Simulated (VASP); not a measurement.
# CaS (Fm-3m) in VASP: further runs

Runs on CaS. Level: PBE. Tasks: single point, relaxation of cell and atoms.

All numbers are computed with VASP 6.6.1; they aren't measurements. Logs are shortened: lines on timing, memory, paths and dates and some standing lists are left out, and cuts for length are marked.

## 1. The cell of the first run

It takes space group Fm-3m (No. 225, cubic). The conventional cell has a = 5.712 Å, b = 5.712 Å, c = 5.712 Å, α = 90.00°, β = 90.00°, γ = 90.00°. Ca (site symmetry m-3m) has 6 S at 2.86 Å within 3.8 Å. S (site symmetry m-3m) has 6 Ca at 2.86 Å within 3.8 Å.

## 2. Single point, PBE

Input file INCAR:

```
  ALGO = Normal
  EDIFF = 1E-6
  ENCUT = 500
  GGA = PE
  GGA_COMPAT = F
  ISIF = 2
  ISMEAR = 0
  LASPH = T
  LCHARG = T
  LELF = T
  LREAL = F
  LVHAR = T
  LWAVE = F
  NBANDS = 15
  NELM = 120
  PREC = Accurate
  SIGMA = 0.02
```

Input file KPOINTS:

```
k-points
0
Gamma
  8 8 8
```

Input file POSCAR:

```
CaS
1.0
    0.0000000000      2.8558999232      2.8558999232
    2.8558999232      0.0000000000      2.8558999232
    2.8558999232      2.8558999232      0.0000000000
Ca S
1 1
Direct
    0.0000000000      0.0000000000      0.0000000000
    0.5000000000      0.5000000000      0.5000000000
```

Potentials or basis: VASP PAW PBE potentials, release 64 (Ca_sv, S).

Command:

```
> cat potpaw_PBE.64/Ca_sv/POTCAR potpaw_PBE.64/S/POTCAR > POTCAR
> mpirun -np 1 vasp_std > vasp.out
```

OUTCAR:

```text
EDIFF = 1E-6
   ENCUT = 500
   GGA = PE
   ISIF = 2
   ISMEAR = 0
   LASPH = T
   LREAL = F
   NELM = 120
   PREC = Accurate

 ion  position               nearest neighbor table
   1  0.000  0.000  0.000-   2 2.86   2 2.86   2 2.86   2 2.86   2 2.86   2 2.86
   2  0.500  0.500  0.500-   1 2.86   1 2.86   1 2.86   1 2.86   1 2.86   1 2.86

  LATTYP: Found a face centered cubic cell.
 ALAT       =     5.7117998464

  Lattice vectors:

 A1 = (   0.0000000000,   2.8558999232,   2.8558999232)
 A2 = (   2.8558999232,   0.0000000000,   2.8558999232)
 A3 = (   2.8558999232,   2.8558999232,   0.0000000000)

Analysis of symmetry for initial positions (statically):
=====================================================================
 Subroutine PRICEL returns:
 Original cell was already a primitive cell.

 Routine SETGRP: Setting up the symmetry group for a
 face centered cubic supercell.

 Subroutine GETGRP returns: Found 48 space group operations
 (whereof 48 operations were pure point group operations)
 out of a pool of 48 trial point group operations.

The static configuration has the point symmetry O_h .

Analysis of symmetry for dynamics (positions and initial velocities):
=====================================================================
 Subroutine PRICEL returns:
 Original cell was already a primitive cell.

 Routine SETGRP: Setting up the symmetry group for a
 face centered cubic supercell.

 Subroutine GETGRP returns: Found 48 space group operations
 (whereof 48 operations were pure point group operations)
 out of a pool of 48 trial point group operations.

The dynamic configuration has the point symmetry O_h .

 Subroutine INISYM returns: Found 48 space group operations
 (whereof 48 operations are pure point group operations),
 and found     1 'primitive' translations

----------------------------------------------------------------------------------------

                                     Primitive cell

  volume of cell :      46.5864

  direct lattice vectors                    reciprocal lattice vectors
     0.000000000  2.855899923  2.855899923    -0.175076163  0.175076163  0.175076163
     2.855899923  0.000000000  2.855899923     0.175076163 -0.175076163  0.175076163
     2.855899923  2.855899923  0.000000000     0.175076163  0.175076163 -0.175076163

  length of vectors
     4.038852404  4.038852404  4.038852404     0.303240809  0.303240809  0.303240809

  position of ions in fractional coordinates (direct lattice)
     0.000000000  0.000000000  0.000000000
     0.500000000  0.500000000  0.500000000

  ion indices of the primitive-cell ions
   primitive index   ion index
                 1           1
                 2           2

----------------------------------------------------------------------------------------

 KPOINTS: k-points

Automatic generation of k-mesh.
 Grid dimensions read from file:
 generate k-points for:    8    8    8

 Generating k-lattice:

  Cartesian coordinates                     Fractional coordinates (reciprocal lattice)
    -0.021884520  0.021884520  0.021884520     0.125000000  0.000000000  0.000000000
     0.021884520 -0.021884520  0.021884520     0.000000000  0.125000000  0.000000000
     0.021884520  0.021884520 -0.021884520     0.000000000  0.000000000  0.125000000

  Length of vectors
     0.037905101  0.037905101  0.037905101

  Shift w.r.t. Gamma in fractional coordinates (k-lattice)
     0.000000000  0.000000000  0.000000000

 Subroutine IBZKPT returns following result:
 ===========================================

 Found     29 irreducible k-points:

 Following reciprocal coordinates:
            Coordinates               Weight
  0.000000  0.000000  0.000000      1.000000
  0.125000  0.000000  0.000000      8.000000
  0.250000  0.000000  0.000000      8.000000
  0.375000  0.000000  0.000000      8.000000
  0.500000  0.000000  0.000000      4.000000
  0.125000  0.125000  0.000000      6.000000
[... 16 lines left out ...]
  0.500000  0.250000  0.125000     48.000000
 -0.375000  0.250000  0.125000     24.000000
 [... further k-points ...]
   k-points           NKPTS =     29   k-points in BZ     NKDIM =     29   number of bands    NBANDS=     15
   number of dos      NEDOS =    301   number of ions     NIONS =      2
   total plane-waves  NPLWV =  27000
   dimension x,y,z NGX =    30 NGY =   30 NGZ =   30
   dimension x,y,z NGXF=    60 NGYF=   60 NGZF=   60
   ions per type =               1   1
   NGX,Y,Z   is equivalent  to a cutoff of  12.35, 12.35, 12.35 a.u.
   NGXF,Y,Z  is equivalent  to a cutoff of  24.70, 24.70, 24.70 a.u.
 SYSTEM =  unknown system
   PREC   = accura    normal or accurate (medium, high low for compatibility)
   ISTART =      0    job   : 0-new  1-cont  2-samecut
   ICHARG =      2    charge: 1-file 2-atom 10-const
   ISPIN  =      1    spin polarized calculation?
   LNONCOLLINEAR =      F non collinear calculations
   LSORBIT =      F    spin-orbit coupling
   LASPH  =      T    aspherical Exc in radial PAW
   ENCUT  =  500.0 eV  36.75 Ry    6.06 a.u.   7.36  7.36  7.36*2*pi/ulx,y,z
   NELM   =    120;   NELMIN=  2; NELMDL= -5     # of ELM steps
   EDIFF  = 0.1E-05   stopping-criterion for ELM
   LREAL  =      F    real-space projection
   EDIFFG = 0.1E-04   stopping-criterion for IOM
   NSW    =      0    number of steps for IOM
   IBRION =     -1    ionic relax: 0-MD 1-quasi-New 2-CG
   NFREE  =      0    steps in history (QN), initial steepest desc. (CG)
   ISIF   =      2    stress and relaxation
   ISYM   =      2    0-nonsym 1-usesym 2-fastsym
   POTIM  = 0.5000    time-step for ionic-motion
   TEBEG  =    0.0;   TEEND  =   0.0 temperature during run
   PSTRESS=    0.0 pullay stress
   NELECT =      16.0000    total number of electrons
   NUPDOWN=      -1.0000    fix difference up-down
   EMIN   =  10.00;   EMAX   =-10.00  energy-range for DOS
   EFERMI =   0.00;   METHOD = LEGACY
   ISMEAR =     0;   SIGMA  =   0.02  broadening in eV -4-tet -1-fermi 0-gaus
   EFERMI_NEDOS =   21; number of points for ismear=-14 and -15
   IALGO  =     38    algorithm
   IMIX   =      4    mixing-type and parameters
     AMIX     =   0.40;   BMIX     =  1.00
     AMIX_MAG =   1.60;   BMIX_MAG =  1.00
  volume/ion in A,a.u.               =      23.29       157.19
  Fermi-wavevector in a.u.,A,eV,Ry     =   1.146468  2.166510 17.883338  1.314388
  Thomas-Fermi vector in A             =   2.283152
   LORBIT       =      0    0 simple, 1 ext, 2 COOP (PROOUT), +10 PAW based schemes
   GGA     = PE    functional components
   LHFCALC =     F    Hartree Fock is set to
   AEXX    =    0.0000 exact exchange contribution
   IVDW    =     0    specifies the selected vdW correction
   LEPSILON=     F    determine dielectric tensor
   LRPA    =     F    only Hartree local field effects (RPA)
 non-spin polarized calculation
 Gauss-broadening in eV      SIGMA  =   0.02
  energy-cutoff  :      500.00
  volume of cell :       46.59
 maximum number of plane-waves:      1243
 NGX is ok and might be reduce to    30

 number of electron      16.0000004 magnetization

 Free energy of the ion-electron system (eV)
  ---------------------------------------------------
  ext. energy  EPLUGINS =         0.00000000
  ---------------------------------------------------
  free energy    TOTEN  =       -10.36486876 eV

  energy without entropy =      -10.36486876  energy(sigma->0) =      -10.36486876

 E-fermi :   2.8778     XC(G=0):  -9.2773

 val. band max:        2.6654911758   @ k =   0.0000   0.0000   0.0000
 cond. band min:       5.0423824410   @ k =   0.5000   0.5000   0.0000
 fundamental gap:      2.3768912652
 Fermi energy:         2.8777990798

 k-point     1 :       0.0000    0.0000    0.0000
  band No.  band energies     occupation
      1     -36.5628      2.00000
      2     -17.5416      2.00000
      3     -17.5416      2.00000
      4     -17.5416      2.00000
      5      -8.6314      2.00000
      6       2.6655      2.00000
      7       2.6655      2.00000
      8       2.6655      2.00000
      9       6.7580      0.00000
     10       6.8313      0.00000
     11       6.8313      0.00000
     12       6.8313      0.00000
     13       7.4174      0.00000
     14       7.4174      0.00000
     15      13.5101      0.00000

 k-point     2 :       0.1250    0.0000    0.0000
  band No.  band energies     occupation
      1     -36.5612      2.00000
      2     -17.5657      2.00000
      3     -17.5435      2.00000
      4     -17.5435      2.00000
      5      -8.5260      2.00000
      6       2.0112      2.00000
      7       2.4445      2.00000
      8       2.4445      2.00000
      9       6.8160      0.00000
     10       7.0570      0.00000
     11       7.0570      0.00000
     12       7.5342      0.00000
     13       7.8189      0.00000
     14       7.8189      0.00000
     15      13.6238      0.00000

 k-point     3 :       0.2500    0.0000    0.0000
  band No.  band energies     occupation
      1     -36.5574      2.00000
      2     -17.6230      2.00000
      3     -17.5480      2.00000
      4     -17.5480      2.00000
      5      -8.2588      2.00000
      6       0.8591      2.00000
      7       2.0083      2.00000
      8       2.0083      2.00000
      9       6.9425      0.00000
     10       7.6293      0.00000
     11       7.6293      0.00000
     12       8.8193      0.00000
     13       8.8193      0.00000
     14       8.8671      0.00000
     15      12.9760      0.00000

 k-point     4 :       0.3750    0.0000    0.0000
  band No.  band energies     occupation
      1     -36.5535      2.00000
      2     -17.6788      2.00000
      3     -17.5525      2.00000
      4     -17.5525      2.00000
      5      -7.9684      2.00000
      6      -0.0519      2.00000
      7       1.6560      2.00000
      8       1.6560      2.00000
      9       7.3716      0.00000
     10       8.3873      0.00000
     11       8.3873      0.00000
     12       9.2127      0.00000
     13       9.9682      0.00000
     14       9.9682      0.00000
     15      12.4992      0.00000
[... 307 lines left out ...]
 k-point    22 :       0.3750    0.2500    0.1250
  band No.  band energies     occupation
      1     -36.5546      2.00000
      2     -17.6321      2.00000
      3     -17.5736      2.00000
      4     -17.5553      2.00000
      5      -8.1301      2.00000
      6       0.5411      2.00000
      7       1.8278      2.00000
      8       1.8313      2.00000
      9       6.4750      0.00000
     10       7.9427      0.00000
     11       8.3663      0.00000
     12       8.5154      0.00000
     13       9.0235      0.00000
     14      10.7058      0.00000
     15      12.2162      0.00000

 k-point    23 :       0.5000    0.2500    0.1250
  band No.  band energies     occupation
      1     -36.5515      2.00000
      2     -17.6600      2.00000
      3     -17.5862      2.00000
      4     -17.5623      2.00000
      5      -7.9492      2.00000
      6       0.1926      2.00000
      7       1.3751      2.00000
      8       1.6028      2.00000
      9       6.9753      0.00000
     10       8.4955      0.00000
     11       8.7867      0.00000
     12       8.9130      0.00000
     13       9.5469      0.00000
     14      11.0111      0.00000
     15      11.4337      0.00000

 k-point    24 :      -0.3750    0.2500    0.1250
  band No.  band energies     occupation
      1     -36.5502      2.00000
      2     -17.6721      2.00000
      3     -17.5893      2.00000
      4     -17.5668      2.00000
      5      -7.8718      2.00000
      6       0.0630      2.00000
      7       1.1878      2.00000
      8       1.5149      2.00000
      9       7.6349      0.00000
     10       7.9542      0.00000
     11       9.0742      0.00000
     12       9.3804      0.00000
     13       9.6655      0.00000
     14      10.6300      0.00000
     15      11.8964      0.00000

 [... further k-points ...]

------------------------ aborting loop because EDIFF is reached ----------------------------------------

  FORCE on cell =-STRESS in cart. coord.  units (eV):
  Direction    XX          YY          ZZ          XY          YZ          ZX
  --------------------------------------------------------------------------------------
  -------------------------------------------------------------------------------------
  Total        0.0417676      0.0417676      0.0417676     -0.0000000      0.0000000     -0.0000000
  in kB        1.4364523      1.4364523      1.4364523     -0.0000000      0.0000000     -0.0000000
  external PRESSURE =       1.4364523 kB  Pullay stress =       0.0000000 kB

 VOLUME and BASIS-vectors are now :
 -----------------------------------------------------------------------------
  energy-cutoff  :      500.00
  volume of cell :       46.59
      direct lattice vectors                 reciprocal lattice vectors
     0.000000000  2.855899923  2.855899923    -0.175076163  0.175076163  0.175076163
     2.855899923  0.000000000  2.855899923     0.175076163 -0.175076163  0.175076163
     2.855899923  2.855899923  0.000000000     0.175076163  0.175076163 -0.175076163

 POSITION                                       TOTAL-FORCE (eV/Angst)
 -----------------------------------------------------------------------------------
      0.00000      0.00000      0.00000        -0.000000     -0.000000     -0.000000
      2.85590      2.85590      2.85590         0.000000      0.000000      0.000000
 -----------------------------------------------------------------------------------
    total drift:                               -0.000000      0.000000      0.000000

  FREE ENERGIE OF THE ION-ELECTRON SYSTEM (eV)
  ---------------------------------------------------
  free  energy   TOTEN  =       -10.3648687620 eV

  energy  without entropy=      -10.3648687620  energy(sigma->0) =      -10.36486876
```

Run time: 31 s. Hardware: 1 thread of Intel Xeon Platinum 8259CL at 2.50GHz (Skylake/Cascade Lake), shared host; peak memory 0.17 GiB.

Results:

```yaml
Free_energy: -10.3649 eV
Pressure: 0.1 GPa
Band_gap_on_the_k_mesh: 2.38 eV (least direct gap 3.18 eV)
```

A k mesh can miss the band edges.

## 3. Relaxation of cell and atoms, PBE

This run uses another cell than the first one, of 23.21 Å³/atom.

Input file INCAR:

```
PREC = Accurate
ENCUT = 500
EDIFF = 1E-7
ISMEAR = 0
SIGMA = 0.02
LREAL = False
LASPH = True
NELM = 120
ALGO = Normal
ISIF = 3
LWAVE = False
LCHARG = False
GGA = PE
IBRION = 2
NSW = 100
EDIFFG = -0.002
GGA_COMPAT = False
NELMIN = 4
```

Input file KPOINTS:

```
Automatic mesh
0
Gamma
  8 8 8
```

Input file POSCAR:

```
CaS
1.0
    0.0000000000      2.8523742900      2.8523742900
    2.8523742900      0.0000000000      2.8523742900
    2.8523742900      2.8523742900      0.0000000000
Ca S
1 1
Direct
    0.0000000000      0.0000000000      0.0000000000
    0.5000000000      0.5000000000      0.5000000000
```

Potentials or basis: VASP PAW PBE potentials, release 64 (Ca_sv, S).

Command:

```
> cat potpaw_PBE.64/Ca_sv/POTCAR potpaw_PBE.64/S/POTCAR > POTCAR
> mpirun -np 1 vasp_std > vasp.out
```

It took 70 s on 1 thread of Intel Xeon Platinum 8259CL at 2.50GHz (Skylake/Cascade Lake), shared host; peak memory 0.17 GiB.

The run converged. Its results:

```
Free energy                           : -10.3649 eV
Relaxed volume                        : 23.35 Å³/atom
Relaxed cell                          : a = 4.042 Å, b = 4.042 Å, c = 4.042 Å, α = 60.00°, β = 60.00°, γ = 60.00°
Space group after relaxing (to 0.1 Å) : Fm-3m (No. 225)
Energy gained by relaxing             : 0.2 meV/atom
Ionic steps                           : 3
Pressure after relaxing               : 0.0 GPa
Band gap on the k mesh                : 2.38 eV (least direct gap 3.18 eV)
```

Step by step:
```tsv
step	energy change (eV)	largest force (eV/Å)	pressure (GPa)	volume (Å³)
1	0.0000	0.0000	0.36	46.41
2	-0.0003	0.0000	-0.07	46.76
3	-0.0003	0.0000	0.00	46.70
```

Final structure:
```xyz
2
Lattice="0.0000 2.8582 2.8582 2.8582 0.0000 2.8582 2.8582 2.8582 0.0000" Properties=species:S:1:pos:R:3 pbc="T T T"
Ca    0.0000    0.0000    0.0000
S     2.8582    2.8582    2.8582
```

Levels at points of the mesh, in eV from the valence-band top:
```
           k point  band 5  band 6  band 7  band 8  band 9  band 10  band 11  band 12
(0.00, 0.00, 0.00)  -11.29    0.00    0.00    0.00    4.08     4.17     4.17     4.17
(0.50, 0.00, 0.00)  -10.50   -3.05   -1.13   -1.13    5.20     6.02     6.16     6.16
(0.50, 0.50, 0.00)  -10.68   -2.25   -0.80   -0.80    2.38     5.58     5.96     6.73
```

A k mesh can miss the band edges.
